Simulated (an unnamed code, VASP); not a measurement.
# ScCu2 in VASP and in the unnamed code

```xyz
3
Lattice="-1.6068 1.6068 4.0552 1.6068 -1.6068 4.0552 1.6068 1.6068 -4.0552" Properties=species:S:1:pos:R:3 pbc="T T T"
Sc    0.0000    0.0000    0.0000
Cu    0.0000    0.0000    5.4678
Cu    0.0000    0.0000    2.6426
```

Alike in both runs: functional LDA; k mesh 17 × 17 × 17; occupations fermi-dirac, width 0.05 eV; no spin polarisation.

The unnamed code relaxed the structure, and its values are those at the end. VASP's run is a single point on that final structure, the one shown.

```csv
,VASP,unnamed code
version,VASP 6.6.1,unnamed code
potentials or method,"VASP PAW LDA potentials, release 64 (Sc_sv, Cu)","PAW with the unnamed code's default frozen-core files, scalar-relativistic"
plane-wave cutoff (eV),520,420
valence electrons in the cell,33,49
```

VASP gave:

```
pressure (GPa)                     : 0.7
rms of the force components (eV/Å) : 0.003
```

Task: Estimate the unnamed code's values.

Result: Pressure (GPa): 0.0; rms of the force components (eV/Å): 0.000.

LDA's correlation is that of Perdew and Zunger in VASP and of Perdew and Wang (1992) in the unnamed code. VASP's potentials hold 33 valence electrons a cell and the unnamed code's 49, so a difference there can come from the potentials and not from the codes.

How long it took:

- unnamed code: 84 s of wall time on 2 threads of an Intel Xeon Platinum 8259CL (Skylake/Cascade Lake), started by `dft run input.yaml --threads 2 --pin off --max-ram 5120MiB --backend cpu --events-out ev --progress --plain --runs-dir out`.

Each time is that of a single run on a shared host, so it is rough. The unnamed code's time covers its whole relaxation, of 6 steps. The unnamed code was a development build.
